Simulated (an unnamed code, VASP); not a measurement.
One calculation of WS2, two programs

The input INCAR:

```
SYSTEM = WS2
  PREC = Accurate
  ENCUT = 520
  EDIFF = 1E-6
  ISMEAR = 0
  SIGMA = 0.05
  LREAL = .False.
  LASPH = .True.
  NELM = 60
  ALGO = Normal
  ISIF = 2
  LWAVE = .False.
  LCHARG = .False.
  GGA = PS
  NBANDS = 49
```

KPOINTS

```
Automatic mesh
0
Gamma
  10 10 2
  0 0 0
```

POSCAR

```
WS2
1.0
   -1.5790003843     -2.7349088907      0.0000000000
    1.5790003843     -2.7349088907      0.0000000000
    0.0000000000     -4.5579991573     18.4899900000
W S
3 6
Direct
   -0.5912263500     -0.5912263500      0.7095000000
    0.2976403167      0.2976403167      0.0428333333
    0.3532069833      0.3532069833      0.3761666667
    0.6168486600      0.6168486600      0.4598000000
   -0.3275846733     -0.3275846733      0.7931333333
    0.5612819933      0.5612819933      0.1264666667
    0.7579263500      0.7579263500      0.2905000000
   -0.1865069833     -0.1865069833      0.6238333333
   -0.1309403167     -0.1309403167      0.9571666667
```

Input for the unnamed code:

```yaml
crystal:
  lattice:
    - [-1.5790003843, -2.7349088907, 0.0]
    - [1.5790003843, -2.7349088907, 0.0]
    - [0.0, -4.5579991573, 18.48999]
  atoms:
    - { symbol: W, position: [-0.59122635, -0.59122635, 0.7095] }
    - { symbol: W, position: [0.2976403167, 0.2976403167, 0.0428333333] }
    - { symbol: W, position: [0.3532069833, 0.3532069833, 0.3761666667] }
    - { symbol: S, position: [0.61684866, 0.61684866, 0.4598] }
    - { symbol: S, position: [-0.3275846733, -0.3275846733, 0.7931333333] }
    - { symbol: S, position: [0.5612819933, 0.5612819933, 0.1264666667] }
    - { symbol: S, position: [0.75792635, 0.75792635, 0.2905] }
    - { symbol: S, position: [-0.1865069833, -0.1865069833, 0.6238333333] }
    - { symbol: S, position: [-0.1309403167, -0.1309403167, 0.9571666667] }
basis:
  ecutwfc: 420
kpoints:
  mp_grid: { grid: [10, 10, 2] }
hamiltonian:
  xc: pbesol
scf:
  occupations: { method: gaussian, width: 0.05 }
output:
  forces: true
  stress: true
  eigenvalues: true
```

Alike in both runs: task single point; functional PBEsol; k mesh 10 × 10 × 2; occupations gaussian, width 0.05 eV; no spin polarisation.

|  | VASP | unnamed code |
| --- | --- | --- |
| version | VASP 6.6.1 | unnamed code |
| potentials or method | VASP PAW PBE potentials, release 64 (W_sv, S) | scalar-relativistic, plane waves, PAW |
| plane-wave cutoff (eV) | 520 | 420 |
| valence electrons in the cell | 78 | 78 |

```csv
,VASP,unnamed code,unnamed code less VASP
gap on the k mesh at the Fermi level (eV),none,none,-
pressure (GPa),3.1,2.9,-0.12
"traceless stress, the component that is largest in VASP (GPa)",-3.49,-3.46,+0.026
rms of the force components (eV/Å),0.977,0.974,-0.0033
```

VASP's potentials were made for PBE, not for PBEsol. Atom by atom the forces differ by 0.011 eV/Å (rms over components). A gap of «none» marks a metal or a gap that the smearing closes. With one functional, cell and mesh, what is left measures potentials, basis and numerics.

Spin-orbit coupling is off throughout.

Cost of the runs:

- unnamed code: 25 s of wall time on 2 threads of an Intel Xeon at 2.7 GHz, started by `dft run input.yaml --threads 2 --pin off --max-ram 5120MiB --backend cpu --events-out ev --progress --plain --runs-dir out`.

Each time is that of a single run on a host shared with other jobs, which can slow it. A run may also have computed things that aren't shown. The unnamed code was a development build. These times show the scale of the cost.
